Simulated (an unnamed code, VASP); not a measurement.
## Two plane-wave programs on NiO

```xyz
2
Lattice="1.4381 0.8303 2.3308 -1.4381 0.8303 2.3308 0.0000 -1.6606 2.3308" Properties=species:S:1:pos:R:3 pbc="T T T"
Ni    1.4381    0.8303    2.3308
O     0.0000    0.0000    3.4962
```

Alike in both runs: task single point; functional PBE; k mesh 10 × 10 × 10; occupations gaussian, width 0.05 eV; collinear spin; Hubbard terms Ni d U = 6.2 eV.

|  | VASP | unnamed code |
| --- | --- | --- |
| version | VASP 6.6.1 | unnamed code |
| potentials or method | VASP PAW PBE potentials, release 64 (Ni_sv_GW, O) | scalar-relativistic, plane waves, PAW |
| plane-wave cutoff (eV) | 700 | 420 |
| valence electrons in the cell | 24 | 24 |

|  | VASP | unnamed code | unnamed code less VASP |
| --- | --- | --- | --- |
| gap on the k mesh at the Fermi level (eV) | 2.43 | 1.97 | -0.460 |
| least direct gap on the mesh (eV) | 3.32 | 2.82 | -0.499 |
| net moment per atom (μB) | 1.00 | 1.00 | 0.000 |
| size of the moment on the site where the two differ most (μB) | 1.78 | 1.70 | -0.079 |

Site moments also hang on the region over which each program counts them. The programs project onto different local orbitals, so the same U acts differently, and such runs can settle in different states. The unnamed code's warnings: stability check not made.

Run times:

- unnamed code: 3.4 s of wall time on 2 threads of an Arm Neoverse V1, started by `dft run input.yaml --threads 2 --pin off --max-ram 5120MiB --backend cpu --events-out ev --progress --plain --runs-dir out`.

Each time is that of a single run on a host shared with other jobs, which can slow it. A time includes anything else that the run computed. The unnamed code was a development build. These times show the scale of the cost.
